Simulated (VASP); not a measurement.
Set up this calculation in VASP 6.6.1, as the native input.

| Property | Result |
| --- | --- |
| Task | single point |
| Functional | PBE |
| Potentials or basis | VASP PAW PBE potentials, release 64 (Cd, Te, S) |
| Cutoff | 500 eV |
| k mesh | 3 × 3 × 4 |
| Occupations | gaussian, width 0.1 eV |
| Spin | no spin polarisation |
| Dipole correction | no |
| Further INCAR settings | ALGO = Normal; EDIFF = 1e-06; NBANDS = 30 |

The structure of CdTeS4 lies in POSCAR:

```
CdTeS4
1.0
    7.0122782541      0.0000000000      0.0000000000
   -3.5061391271      6.0728111065      0.0000000000
    0.0000000000      0.0000000000      3.4069182099
Cd Te S
1 1 4
Direct
    0.0000000000      0.0000000000      0.0000000000
    0.3333333333      0.6666666667      0.0000000000
    0.6666666667      0.3333333333      0.0000000000
    0.9839097218      0.4919548609      0.5000000000
    0.5080451391      0.4919548609      0.5000000000
    0.5080451391      0.0160902782      0.5000000000
```

The cell was generated, and may not be a known phase.

These files were run (other wordings do the same):

INCAR

```
SYSTEM = CdTeS4
  ALGO = Normal
  EDIFF = 1E-6
  ENCUT = 500
  GGA = PE
  GGA_COMPAT = .FALSE.
  ISIF = 2
  ISMEAR = 0
  LASPH = .TRUE.
  LCHARG = .FALSE.
  LREAL = .FALSE.
  LWAVE = .FALSE.
  NBANDS = 30
  NELM = 120
  PREC = Accurate
  SIGMA = 0.1
```

KPOINTS

```
k-points
0
G
  3 3 4
  0 0 0
```

Potentials or basis: VASP PAW PBE potentials, release 64 (Cd, Te, S).

The run is started by

```bash
$ cat potpaw_PBE.64/Cd/POTCAR potpaw_PBE.64/Te/POTCAR potpaw_PBE.64/S/POTCAR > POTCAR
$ mpirun -np 1 vasp_std > vasp.out
```

Results of the run:

* Pressure: -0.1 GPa
* Band gap on the k mesh: zero (bands 21 and 22 overlap by 1.53 eV)

Caveat: the k points lie up to 0.46 Å⁻¹ apart, too coarse for converged energies and pressures of a metal; spin-orbit coupling is left out, which moves the levels of the heavy elements.

It took 42 s on 1 thread of Intel Xeon 8481C, with other jobs on the host, peak memory 0.28 GiB.
